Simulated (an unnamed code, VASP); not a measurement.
**One calculation of CoSi, two programs**

Contents of INCAR:

```
SYSTEM = CoSi
  PREC = Accurate
  ENCUT = 520
  EDIFF = 1E-6
  ISMEAR = 0
  SIGMA = 0.15
  LREAL = .FALSE.
  LASPH = .TRUE.
  NELM = 60
  ALGO = Fast
  ISIF = 2
  LWAVE = .FALSE.
  LCHARG = .FALSE.
  GGA = PE
  NBANDS = 36
```

Contents of KPOINTS:

```
Automatic mesh
0
G
  10 10 10
  0 0 0
```

Contents of POSCAR:

```
CoSi
1.0
    4.4308490603      0.0000000000      0.0000000000
    0.0000000000      4.4308490603      0.0000000000
    0.0000000000      0.0000000000      4.4308490603
Co Si
4 4
Direct
    0.1373136059      0.1556628767      0.1633681824
    0.3549810884      0.8549810884      0.6450189116
    0.6450189116      0.3549810884      0.8549810884
    0.8549810884      0.6450189116      0.3549810884
    0.8431597103      0.8431597103      0.8431597103
    0.6568402897      0.1568402897      0.3431597103
    0.3431597103      0.6568402897      0.1568402897
    0.1568402897      0.3431597103      0.6568402897
```

Input for the unnamed code:

```yaml
crystal:
  lattice:
    - [4.4308490603, 0.0, 0.0]
    - [0.0, 4.4308490603, 0.0]
    - [0.0, 0.0, 4.4308490603]
  atoms:
    - { symbol: Co, position: [0.1373136059, 0.1556628767, 0.1633681824] }
    - { symbol: Co, position: [0.3549810884, 0.8549810884, 0.6450189116] }
    - { symbol: Co, position: [0.6450189116, 0.3549810884, 0.8549810884] }
    - { symbol: Co, position: [0.8549810884, 0.6450189116, 0.3549810884] }
    - { symbol: Si, position: [0.8431597103, 0.8431597103, 0.8431597103] }
    - { symbol: Si, position: [0.6568402897, 0.1568402897, 0.3431597103] }
    - { symbol: Si, position: [0.3431597103, 0.6568402897, 0.1568402897] }
    - { symbol: Si, position: [0.1568402897, 0.3431597103, 0.6568402897] }
basis:
  ecutwfc: 420
kpoints:
  mp_grid: { grid: [10, 10, 10] }
hamiltonian:
  xc: pbe
scf:
  occupations: { method: gaussian, width: 0.15 }
output:
  forces: true
  stress: true
  eigenvalues: true
```

Alike in both runs: task single point; functional PBE; k mesh 10 × 10 × 10; occupations gaussian, width 0.15 eV; no spin polarisation.

|  | VASP | unnamed code |
| --- | --- | --- |
| version | VASP 6.6.1 | unnamed code |
| potentials or method | VASP PAW PBE potentials, release 64 (Co, Si) | scalar-relativistic, plane waves, PAW |
| plane-wave cutoff (eV) | 520 | 420 |
| valence electrons in the cell | 52 | 84 |

```tsv
	VASP	unnamed code	unnamed code less VASP
gap on the k mesh at the Fermi level (eV)	none	none	-
pressure (GPa)	0.1	0.1	+0.06
traceless stress, the component that is largest in VASP (GPa)	-0.50	-0.49	+0.007
rms of the force components (eV/Å)	0.284	0.283	-0.0012
```

Atom by atom the forces differ by 0.002 eV/Å (rms over components). A gap of «none» marks a metal or a gap that the smearing closes. VASP's potentials hold 52 valence electrons a cell and the unnamed code's 84, so a difference there can come from the potentials and not from the codes.

Cost of the runs:

|  | unnamed code | VASP |
| --- | --- | --- |
| wall time | 76 s | not given |
| run on | 2 threads | 1 core |
| processor | Intel Xeon Platinum 8259CL (Skylake/Cascade Lake) | virtual AMD Turin |
| launch command | `dft run input.yaml --threads 2 --pin off --max-ram 5120MiB --backend cpu --events-out ev --progress --plain --runs-dir out` | `mpirun -np 1 vasp_std > vasp.out` |

Each run was timed once on a shared host, so it is rough. A time includes anything else that the run computed. The unnamed code was a development build.
